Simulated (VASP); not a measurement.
Wanted: the native input for a VASP 6.6.1 run.

- Task: single point
- Functional: PBE
- Potentials or basis: VASP PAW PBE potentials, release 64 (Ti_sv, Si, Mo_sv)
- Cutoff: 520 eV
- k mesh: 6 × 6 × 6
- Occupations: gaussian, width 0.2 eV
- Spin: no spin polarisation
- Dipole correction: no
- Further INCAR settings: ALGO = Normal; EDIFF = 1e-07; NBANDS = 35

The structure of TiSi6Mo lies in POSCAR:

```
TiSi6Mo
1.0
    0.0000000000      3.4333187185      0.0000000000
   -0.0336443422      0.0000000000      3.9316902808
    8.6970332093     -1.7166593592      0.0058783236
Ti Si Mo
1 6 1
Direct
    0.9230713487      0.0014017205      0.8461426974
    0.3111446175      0.9518607508      0.6222892351
    0.1741442666      0.0138911355      0.3482885332
    0.6865159116      0.5661450455      0.3730318233
    0.8197162251      0.4816454065      0.6394324503
    0.5463614865      0.9963650221      0.0927229730
    0.4587270290      0.5007460101      0.9174540581
    0.0802684356      0.4879449091      0.1605368713
```

One way to write it, as run:

INCAR

```
SYSTEM = TiSi6Mo
PREC = Accurate
ENCUT = 520
EDIFF = 1E-7
ISMEAR = 0
SIGMA = 0.2
LREAL = .FALSE.
LASPH = .TRUE.
NELM = 100
ALGO = Normal
ISIF = 2
LWAVE = .FALSE.
LCHARG = .FALSE.
GGA = PE
NBANDS = 35
```

KPOINTS

```
Automatic mesh
0
G
  6 6 6
  0 0 0
```

Potentials or basis: VASP PAW PBE potentials, release 64 (Ti_sv, Si, Mo_sv).

Run with:

```console
$ cat potpaw_PBE.64/Ti_sv/POTCAR potpaw_PBE.64/Si/POTCAR potpaw_PBE.64/Mo_sv/POTCAR > POTCAR
$ mpirun -np 1 vasp_std > vasp.out
```

It gave:

- Pressure: 0.0 GPa
- Largest force: 0.106 eV/Å
- Band gap on the k mesh: zero (bands 25 and 26 overlap by 0.86 eV)

Run time: 5.5 min on 1 thread of Intel(R) Xeon(R) Platinum 8375C CPU @ 2.90GHz (Ice Lake), on a shared host, peak memory 0.4 GiB.
